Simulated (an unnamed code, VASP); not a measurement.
# Sn in VASP and in the unnamed code

```xyz
2
Lattice="0.0000 3.2131 3.2456 3.2781 0.0000 3.2456 3.2781 3.2131 0.0000" Properties=species:S:1:pos:R:3 pbc="T T T"
Sn    3.2781    3.2131    3.2456
Sn    4.9171    4.8197    4.8684
```

Change from the starting cell: strain +0.0100 x Voigt [1, -1, 0, 0, 0, 0], atoms carried along.

Alike in both runs: task single point; functional PBEsol; k mesh 12 × 12 × 12; occupations gaussian, width 0.15 eV; no spin polarisation.

|  | VASP | unnamed code |
| --- | --- | --- |
| version | VASP 6.6.1 | unnamed code |
| potentials or method | VASP PAW PBE potentials, release 64 (Sn_d) | scalar-relativistic, plane waves, PAW |
| plane-wave cutoff (eV) | 520 | 420 |
| valence electrons in the cell | 28 | 28 |

```csv
,VASP,unnamed code,unnamed code less VASP
gap on the k mesh at the Fermi level (eV),none,none,-
pressure (GPa),0.9,1.0,+0.06
"traceless stress, the component that is largest in VASP (GPa)",-0.31,-0.30,+0.001
```

VASP's potentials were made for PBE, not for PBEsol. A gap of «none» marks a metal or a gap that the smearing closes.

How long it took:

- unnamed code: 8.6 s of wall time on 1 thread of an Intel Xeon 6975P-C (Granite Rapids), started by `dft run input.yaml --threads 1 --pin off --max-ram 2560MiB --backend cpu --events-out ev --progress --plain --runs-dir out`.

Each run was timed once on a host shared with other jobs, which can slow it. A run may also have computed things that aren't shown. The unnamed code was a development build.
